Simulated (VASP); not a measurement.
Crystal: B4Sb3P.

```xyz
8
Lattice="3.5826 0.0000 0.0000 0.0000 3.5826 0.0000 0.0000 0.0000 10.1873" Properties=species:S:1:pos:R:3 pbc="T T T"
P     0.0000    0.0000    0.0000
B     0.0000    1.7913    9.1287
B     1.7913    0.0000    6.4313
B     0.0000    1.7913    3.7560
B     1.7913    0.0000    1.0586
Sb    1.7913    1.7913    7.7665
Sb    0.0000    0.0000    5.0936
Sb    1.7913    1.7913    2.4207
```

Base run:

- Program: VASP 6.6.1
- Functional: r2SCAN
- Potentials or basis: VASP PAW PBE potentials, release 64 (P, B, Sb)
- Cutoff: 550 eV
- k mesh: 8 × 8 × 4
- Occupations: gaussian, width 0.01 eV
- Spin: no spin polarisation

Its results: band gap on the k mesh 0.30 eV (least direct gap 0.34 eV); pressure 0.4 GPa; largest force 0.069 eV/Å.

Task: The run is repeated on the same cell with these changes: functional from r2SCAN to PBE; cutoff from 550 eV to 500 eV; occupations from gaussian, width 0.01 eV to fermi-dirac, width 0.02 eV. What comes out?

Result: Band gap on the k mesh 0.20 eV (least direct gap 0.25 eV); pressure 1.8 GPa; largest force 0.165 eV/Å.

Caveats: semilocal functionals underestimate gaps, and a narrow one can read as zero; spin-orbit coupling is left out, which moves the levels of the heavy elements; the PAW data sets were made with another functional, which shifts forces and pressure a little (at least some runs).

A k mesh can miss the band edges.

Wall times with 8 atoms in the input: PBE single point, 1.9 min; r2SCAN single point, 6.3 min. They ran on one MPI rank of Intel Xeon Platinum 8259CL (Skylake/Cascade Lake). Launch command: `mpirun -np 1 vasp_std > vasp.out`. Each time covers all that its run computed. The hosts were shared with other jobs, which can slow a run.
